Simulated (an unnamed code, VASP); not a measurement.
## CdSe: VASP beside the unnamed code

```
Cd Se
1.0
     4.34411    0.00000    0.00000
    -2.17206    3.76211    0.00000
     0.00000    0.00000    6.95768
Cd Se
2 2
Direct
  0.33333 0.66667 0.00261
  0.66667 0.33333 0.50261
  0.33333 0.66667 0.38239
  0.66667 0.33333 0.88239
```

Change from the starting cell: film at in-plane strain +0.01.

Alike in both runs: task single point; functional PBEsol; k mesh 6 × 6 × 4; occupations fermi-dirac, width 0.01 eV; non-collinear spin, spin-orbit coupling.

|  | VASP | unnamed code |
| --- | --- | --- |
| version | VASP 6.6.1 | unnamed code |
| potentials or method | VASP PAW PBE potentials, release 64 (Cd, Se), cutoff 500 eV | all-electron LAPW |

```csv
,VASP,unnamed code,unnamed code less VASP
pressure (GPa),-0.2,-0.5,-0.33
"traceless stress, the component that is largest in VASP (GPa)",0.53,0.53,-0.005
```

VASP's potentials were made for PBE, not for PBEsol. The unnamed code ran all-electron here, and VASP with PAW potentials.

How long it took:

- unnamed code: 219 s of wall time on 1 thread of an Intel Xeon 6975P-C (Granite Rapids), started by `dft run input.yaml --threads 1 --pin off --max-ram 3072MiB --backend cpu --events-out ev --progress --plain --runs-dir out`.

Each run was timed once on a shared host, so it is rough. A run may also have computed things that aren't shown. The unnamed code was a development build. These times show the scale of the cost.
